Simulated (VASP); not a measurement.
Wanted: the native input for a VASP 6.6.1 run.

```
Task                   : single point
Functional             : PBEsol
Potentials or basis    : VASP PAW PBE potentials, release 64 (Sn_d, Se, Zn, Cu)
Cutoff                 : 520 eV
k mesh                 : 6 × 6 × 6
Occupations            : fermi-dirac, width 0.05 eV
Spin                   : no spin polarisation
Dipole correction      : no
Further INCAR settings : ALGO = Normal; EDIFF = 1e-06; NBANDS = 46
```

The structure of ZnCu2SnSe4 lies in POSCAR:

```
ZnCu2SnSe4
1.0
   -2.8567806300      2.8567806300      5.7398310000
    2.8567806300     -2.8567806300      5.7398310000
    2.8567806300      2.8567806300     -5.7398310000
Sn Se Zn Cu
1 4 1 2
Direct
    0.5000000000      0.5000000000      0.0000000000
    0.3634660000      0.8897130000      0.9932200000
    0.8964930000      0.3702460000      0.0067800000
    0.1102870000      0.1035070000      0.4737530000
    0.6297540000      0.6365340000      0.5262470000
    0.7500000000      0.2500000000      0.5000000000
    0.0000000000      0.0000000000      0.0000000000
    0.2500000000      0.7500000000      0.5000000000
```

The input as run:

INCAR

```
SYSTEM = ZnCu2SnSe4
  ALGO = Normal
  EDIFF = 1E-6
  ENCUT = 520
  GGA = PS
  ISIF = 2
  ISMEAR = -1
  LASPH = .TRUE.
  LCHARG = .FALSE.
  LREAL = .FALSE.
  LWAVE = .FALSE.
  NBANDS = 46
  NELM = 80
  PREC = Accurate
  SIGMA = 0.05
```

KPOINTS

```
k-points
0
G
  6 6 6
  0 0 0
```

Potentials or basis: VASP PAW PBE potentials, release 64 (Sn_d, Se, Zn, Cu).

Run with:

```console
$ cat potpaw_PBE.64/Sn_d/POTCAR potpaw_PBE.64/Se/POTCAR potpaw_PBE.64/Zn/POTCAR potpaw_PBE.64/Cu/POTCAR > POTCAR
$ mpirun -np 1 vasp_std > vasp.out
```

Results of the run:

```yaml
Pressure: -1.8 GPa
Largest_force: 0.168 eV/Å
Band_gap_on_the_k_mesh: 0.02 eV
```

Caveat: the smearing spreads over this small gap; semilocal functionals underestimate gaps, and a narrow one can read as zero; the PAW data sets were made with another functional, which shifts forces and pressure a little; spin-orbit coupling is left out, which moves the levels of the heavy elements.

Run time: 21 min on 1 thread of Intel Xeon 8259CL, with other jobs on the host, peak memory 0.61 GiB.
